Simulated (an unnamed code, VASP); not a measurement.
## ScIn3N2: VASP beside the unnamed code

```
CELL_PARAMETERS angstrom
2.84239 -2.83790 0.00000
2.84239 2.83790 0.00000
0.00000 0.00000 9.75810
ATOMIC_POSITIONS crystal
Sc 0.50000 0.50000 0.50000
In 0.00000 0.00000 0.20365
In 0.00000 0.00000 0.79635
In 0.00000 0.00000 0.50000
N 0.50000 0.50000 0.00000
N 0.00000 0.00000 0.00000
```

Alike in both runs: functional PBE; k mesh 4 × 4 × 2; occupations gaussian, width 0.1 eV; collinear spin.

The unnamed code relaxed the structure, and its values are those at the end. VASP's run is a single point on that final structure, the one shown.

|  | VASP | unnamed code |
| --- | --- | --- |
| version | VASP 6.6.1 | unnamed code |
| potentials or method | VASP PAW PBE potentials, release 64 (Sc_sv, In_d, N) | scalar-relativistic, plane waves, PAW |
| plane-wave cutoff (eV) | 520 | 420 |
| valence electrons in the cell | 60 | 60 |

The unnamed code gave:

```
gap on the k mesh at the Fermi level (eV)                     : none
pressure (GPa)                                                : 0.1
rms of the force components (eV/Å)                            : 0.001
net moment per atom (μB)                                      : 0.32
size of the moment on the site where the two differ most (μB) : 1.97
```

Q: Estimate VASP's values.

A: gap on the k mesh at the Fermi level (eV): none; pressure (GPa): 0.1; rms of the force components (eV/Å): 0.004; net moment per atom (μB): 0.32; size of the moment on the site where the two differ most (μB): 1.44.

Site moments also hang on the region over which each program counts them. A gap of «none» marks a metal or a gap that the smearing closes. The unnamed code's warnings: seeded moment not kept.

The k mesh is coarse, so the values compare programs but aren't converged.

How long it took:

- unnamed code: 262 s of wall time on 1 thread of an AMD EPYC 7571, started by `dft run input.yaml --threads 1 --pin off --max-ram 2560MiB --backend cpu --events-out ev --progress --plain --runs-dir out`.

Each time is that of a single run on a shared host, so it is rough. The unnamed code's time covers its whole relaxation, of 12 steps. The unnamed code was a development build. These times show the scale of the cost.
